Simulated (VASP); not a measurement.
# RaF2: single point with PBE+D3(BJ)

Crystal: RaF2.

```
Ra F
1.0
     0.00000    3.20217    3.20217
     3.20217    0.00000    3.20217
     3.20217    3.20217    0.00000
Ra F
1 2
Direct
  0.00000 0.00000 0.00000
  0.75000 0.75000 0.75000
  0.25000 0.25000 0.25000
```

```
Program             : VASP 6.6.1
Task                : single point
Functional          : PBE
Dispersion          : D3(BJ)
Potentials or basis : VASP PAW PBE potentials, release 64 (Ra_sv, F)
Cutoff              : 600 eV
k mesh              : 7 × 7 × 7
Occupations         : fermi-dirac, width 0.05 eV
Spin                : no spin polarisation
```

| Property | Result |
| --- | --- |
| Pressure | -0.2 GPa |
| Band gap on the k mesh | 6.01 eV (least direct gap 6.14 eV) |
| Dispersion energy per atom | -0.128 eV |

Levels at points of the mesh, in eV from the valence-band top:
| k point | band 8 | band 9 | band 10 | band 11 | band 12 | band 13 | band 14 | band 15 | band 16 | band 17 |
| --- | --- | --- | --- | --- | --- | --- | --- | --- | --- | --- |
| (0.00, 0.00, 0.00) | -1.37 | -1.37 | -0.13 | -0.13 | -0.13 | 6.01 | 9.76 | 9.76 | 11.80 | 11.80 |

Wall time 43 s on 1 thread of AMD EPYC 7R43 64-Core Processor (Zen 3), on a shared host, peak memory 0.2 GiB.

Caveat: spin-orbit coupling is left out, which moves the levels of the heavy elements; an odd mesh through Γ misses points on the zone boundary, where band edges can lie. A hybrid or GW would open this gap; PBE tends to underestimate it.
